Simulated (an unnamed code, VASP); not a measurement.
# Two plane-wave programs on Ta

```
Ta
1.0
     2.86694    0.00000    0.00000
    -1.43347    2.48284    0.00000
     0.00000    0.00000    5.35871
Ta
2
Direct
  0.66667 0.33333 0.75000
  0.33333 0.66667 0.25000
```

Change from the starting cell: strain +0.0525 x Voigt [0, 0, 1, 0, 0, 0], atoms carried along.

Alike in both runs: task single point; functional PBEsol; k mesh 24 × 24 × 12; occupations gaussian, width 0.15 eV; no spin polarisation.

```csv
,VASP,unnamed code
version,VASP 6.6.1,unnamed code
potentials or method,"VASP PAW PBE potentials, release 64 (Ta_pv)","scalar-relativistic, plane waves, PAW"
plane-wave cutoff (eV),520,420
valence electrons in the cell,22,26
```

The unnamed code gave:

* gap on the k mesh at the Fermi level (eV): none
* pressure (GPa): -8.4
* traceless stress, the component that is largest in VASP (GPa): -6.00

Q: Estimate VASP's values.

A: gap on the k mesh at the Fermi level (eV): none; pressure (GPa): -8.4; traceless stress, the component that is largest in VASP (GPa): -6.02.

VASP's potentials were made for PBE, not for PBEsol. A gap of «none» marks a metal or a gap that the smearing closes. VASP's potentials hold 22 valence electrons a cell and the unnamed code's 26, so a difference there can come from the potentials and not from the codes.

Spin-orbit coupling is off throughout.

Run times:

|  | VASP | unnamed code |
| --- | --- | --- |
| wall time | not given | 16 s |
| run on | 1 core | 1 thread |
| processor | Intel Xeon Platinum 8488C (Sapphire Rapids) | Arm Neoverse V1 |
| launch command | `mpirun -np 1 vasp_std > vasp.out` | `dft run input.yaml --threads 1 --pin off --max-ram 2560MiB --backend cpu --events-out ev --progress --plain --runs-dir out` |

Each run was timed once on a host shared with other jobs, which can slow it. A run may also have computed things that aren't shown. The unnamed code was a development build. These times show the scale of the cost.
